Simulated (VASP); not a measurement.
# Mo (Im-3m) in VASP: relaxation of cell and atoms with PBE

Aim: the relaxation of cell and atoms of Mo with PBE.

Program: VASP 6.6.1. These are calculated values, not measurements. Logs are shortened: lines on timing, memory, paths and dates and some standing lists are left out, and cuts for length are marked.

**1. The cell of the first run**

Symmetry: Im-3m, No. 229, cubic system. The conventional cell has a = 3.163 Å, b = 3.163 Å, c = 3.163 Å, α = 90.00°, β = 90.00°, γ = 90.00°. Within 3.6 Å of Mo (site symmetry m-3m) lie 14 Mo at 2.74 to 3.16 Å.

**2. Relaxation of cell and atoms, PBE**

The input, INCAR:

```
  PREC = Accurate
  ENCUT = 500
  EDIFF = 1E-7
  ISMEAR = 0
  SIGMA = 0.1
  LREAL = False
  LASPH = True
  NELM = 120
  ALGO = Normal
  ISIF = 3
  LWAVE = False
  LCHARG = False
  GGA = PE
  IBRION = 2
  NSW = 100
  EDIFFG = -0.002
  GGA_COMPAT = False
  NELMIN = 4
```

The input, KPOINTS:

```
regular mesh
0
Gamma
  18 18 18
```

The input, POSCAR:

```
Mo
1.0
   -1.5815890453      1.5815890453      1.5815890453
    1.5815890453     -1.5815890453      1.5815890453
    1.5815890453      1.5815890453     -1.5815890453
Mo
1
Direct
    0.0000000000      0.0000000000      0.0000000000
```

Potentials or basis: VASP PAW PBE potentials, release 64 (Mo_sv).

Command:

```console
cat potpaw_PBE.64/Mo_sv/POTCAR > POTCAR
mpirun -np 1 vasp_std > vasp.out
```

OUTCAR:

```text
PREC = Accurate
   ENCUT = 500
   EDIFF = 1E-7
   ISMEAR = 0
   LREAL = False
   LASPH = True
   NELM = 120
   ISIF = 3
   GGA = PE
   IBRION = 2
   NSW = 100
   EDIFFG = -0.002
   NELMIN = 4

 ion  position               nearest neighbor table
   1  0.000  0.000  0.000-

  LATTYP: Found a body centered cubic cell.
 ALAT       =     3.1631780906

  Lattice vectors:

 A1 = (  -1.5815890453,   1.5815890453,   1.5815890453)
 A2 = (   1.5815890453,  -1.5815890453,   1.5815890453)
 A3 = (   1.5815890453,   1.5815890453,  -1.5815890453)

Analysis of symmetry for initial positions (statically):
=====================================================================
 Subroutine PRICEL returns:
 Original cell was already a primitive cell.

 Routine SETGRP: Setting up the symmetry group for a
 body centered cubic supercell.

 Subroutine GETGRP returns: Found 48 space group operations
 (whereof 48 operations were pure point group operations)
 out of a pool of 48 trial point group operations.

The static configuration has the point symmetry O_h .

Analysis of symmetry for dynamics (positions and initial velocities):
=====================================================================
 Subroutine PRICEL returns:
 Original cell was already a primitive cell.

 Routine SETGRP: Setting up the symmetry group for a
 body centered cubic supercell.

 Subroutine GETGRP returns: Found 48 space group operations
 (whereof 48 operations were pure point group operations)
 out of a pool of 48 trial point group operations.

The dynamic configuration has the point symmetry O_h .

 Subroutine INISYM returns: Found 48 space group operations
 (whereof 48 operations are pure point group operations),
 and found     1 'primitive' translations

----------------------------------------------------------------------------------------

                                     Primitive cell

  volume of cell :      15.8249

  direct lattice vectors                    reciprocal lattice vectors
    -1.581589045  1.581589045  1.581589045     0.000000000  0.316137749  0.316137749
     1.581589045 -1.581589045  1.581589045     0.316137749  0.000000000  0.316137749
     1.581589045  1.581589045 -1.581589045     0.316137749  0.316137749  0.000000000

  length of vectors
     2.739392583  2.739392583  2.739392583     0.447086292  0.447086292  0.447086292

[... 91 lines left out ...]
   EMIN   =  10.00;   EMAX   =-10.00  energy-range for DOS
   EFERMI =   0.00;   METHOD = LEGACY
   ISMEAR =     0;   SIGMA  =   0.10  broadening in eV -4-tet -1-fermi 0-gaus
   EFERMI_NEDOS =   21; number of points for ismear=-14 and -15
   IALGO  =     38    algorithm
   IMIX   =      4    mixing-type and parameters
     AMIX     =   0.40;   BMIX     =  1.00
     AMIX_MAG =   1.60;   BMIX_MAG =  1.00
  volume/ion in A,a.u.               =      15.82       106.79
  Fermi-wavevector in a.u.,A,eV,Ry     =   1.571583  2.969860 33.604645  2.469872
  Thomas-Fermi vector in A             =   2.673145
   LORBIT       =      0    0 simple, 1 ext, 2 COOP (PROOUT), +10 PAW based schemes
   GGA     = PE    functional components
   LHFCALC =     F    Hartree Fock is set to
   AEXX    =    0.0000 exact exchange contribution
   IVDW    =     0    specifies the selected vdW correction
   LEPSILON=     F    determine dielectric tensor
   LRPA    =     F    only Hartree local field effects (RPA)
 conjugate gradient relaxation of ions
 non-spin polarized calculation
 Gauss-broadening in eV      SIGMA  =   0.10
  energy-cutoff  :      500.00
  volume of cell :       15.82
 maximum number of plane-waves:       418
   NGX =  9   NGY =  9   NGZ =  9

--------------------------------------- Ionic step        1  -------------------------------------------

 number of electron      14.0000004 magnetization

 Free energy of the ion-electron system (eV)
  ---------------------------------------------------
  ext. energy  EPLUGINS =         0.00000000
  ---------------------------------------------------
  free energy    TOTEN  =       -10.93500590 eV

  energy without entropy =      -10.93232132  energy(sigma->0) =      -10.93366361

------------------------ aborting loop because EDIFF is reached ----------------------------------------

  FORCE on cell =-STRESS in cart. coord.  units (eV):
  Direction    XX          YY          ZZ          XY          YZ          ZX
  --------------------------------------------------------------------------------------
  -------------------------------------------------------------------------------------
  Total       -0.0147286     -0.0147286     -0.0147286     -0.0000000      0.0000000     -0.0000000
  in kB       -1.4911786     -1.4911786     -1.4911786     -0.0000000      0.0000000     -0.0000000
  external PRESSURE =      -1.4911786 kB  Pullay stress =       0.0000000 kB
[... 57 lines left out ...]
--------------------------------------- Ionic step        3  -------------------------------------------

 number of electron      14.0000004 magnetization

 Free energy of the ion-electron system (eV)
  ---------------------------------------------------
  ext. energy  EPLUGINS =         0.00000000
  ---------------------------------------------------
  free energy    TOTEN  =       -10.93501046 eV

  energy without entropy =      -10.93233341  energy(sigma->0) =      -10.93367194

 E-fermi :  12.4234     XC(G=0): -13.3247

 val. band max:       12.4016133676   @ k =   0.3889   0.1111   0.0000
 cond. band min:      12.4277603987   @ k =  -0.3889   0.4444   0.2778
 fundamental gap:      0.0261470311
 Fermi energy:        12.4234063680

 k-point     1 :       0.0000    0.0000    0.0000
  band No.  band energies     occupation
      1     -48.8732      2.00000
      2     -22.1661      2.00000
      3     -22.1661      2.00000
      4     -22.1661      2.00000
      5       5.2093      2.00000
      6      11.0646      2.00000
      7      11.0646      2.00000
      8      11.0646      2.00000
      9      14.0473      0.00000
     10      14.0473      0.00000
     11      27.2204      0.00000
[... 309 lines left out ...]
 k-point    24 :       0.3889    0.1111    0.0000
  band No.  band energies     occupation
      1     -48.6208      2.00000
      2     -23.4314      2.00000
      3     -22.6343      2.00000
      4     -22.2353      2.00000
      5       7.5590      2.00000
      6       9.2139      2.00000
      7      12.4016      1.24207
      8      13.9469      0.00000
      9      15.0617      0.00000
     10      17.7108      0.00000
     11      23.9630      0.00000

 [... further k-points ...]
[... 5 lines left out ...]
  --------------------------------------------------------------------------------------
  -------------------------------------------------------------------------------------
  Total        0.0009776      0.0009776      0.0009776      0.0000000      0.0000000      0.0000000
  in kB        0.0990380      0.0990380      0.0990380      0.0000000      0.0000000      0.0000000
  external PRESSURE =       0.0990380 kB  Pullay stress =       0.0000000 kB
[... 16 lines left out ...]
  FREE ENERGIE OF THE ION-ELECTRON SYSTEM (eV)
  ---------------------------------------------------
  free  energy   TOTEN  =       -10.9350104628 eV

  energy  without entropy=      -10.9323334102  energy(sigma->0) =      -10.93367194

 reached required accuracy - stopping structural energy minimisation
```

OSZICAR:

```text
N       E                     dE             d eps       ncg     rms          rms(c)
DAV:   1     0.862341492419E+02    0.86234E+02   -0.81774E+03  4349   0.127E+03
DAV:   2    -0.103335535003E+02   -0.96568E+02   -0.93256E+02  4665   0.333E+02
[... 18 lines left out ...]
   2 F= -.10934981E+02 E0= -.10933652E+02  d E =0.253804E-04
       N       E                     dE             d eps       ncg     rms          rms(c)
DAV:   1    -0.109354234083E+02   -0.44298E-03   -0.10288E-02  4467   0.145E+00    0.216E-01
DAV:   2    -0.109350386667E+02    0.38474E-03   -0.82285E-04  4440   0.362E-01    0.376E-02
DAV:   3    -0.109350104929E+02    0.28174E-04   -0.11845E-04  4626   0.135E-01    0.326E-02
DAV:   4    -0.109350105154E+02   -0.22538E-07   -0.20376E-06  4463   0.168E-02    0.154E-03
DAV:   5    -0.109350104628E+02    0.52655E-07   -0.15789E-07  3516   0.497E-03
   3 F= -.10935010E+02 E0= -.10933672E+02  d E =-.456675E-05
```

Wall time 41 s (1 thread of Intel Xeon 8481C, shared host); peak memory 0.15 GiB.

What came out:

```yaml
Free_energy: -10.9350 eV
Relaxed_volume: 15.82 Å³/atom
Relaxed_cell: a = 2.739 Å, b = 2.739 Å, c = 2.739 Å, α = 109.47°, β = 109.47°, γ = 109.47°
Space_group_after_relaxing_to_0.1_Å: Im-3m (No. 229)
Energy_gained_by_relaxing: 0.0 meV/atom
Ionic_steps: 3
Pressure_after_relaxing: 0.0 GPa
Band_gap_on_the_k_mesh: zero (bands 7 and 8 overlap by 5.26 eV)
```

Final structure:
```xyz
1
Lattice="-1.5813 1.5813 1.5813 1.5813 -1.5813 1.5813 1.5813 1.5813 -1.5813" Properties=species:S:1:pos:R:3 pbc="T T T"
Mo    0.0000    0.0000    0.0000
```

Levels at points of the mesh, in eV from the Fermi level:
```tsv
k point	band 4	band 5	band 6	band 7	band 8	band 9	band 10	band 11
(0.00, 0.00, 0.00)	-34.59	-7.21	-1.36	-1.36	-1.36	1.62	1.62	14.80
(0.50, 0.00, 0.00)	-34.60	-5.27	-3.36	1.57	1.65	2.27	4.64	11.45
(0.50, 0.50, 0.50)	-35.52	-5.37	-5.37	3.90	3.90	3.90	8.96	8.96
```

The gap in the log of VASP goes by the Fermi energy; the results here count the filled bands.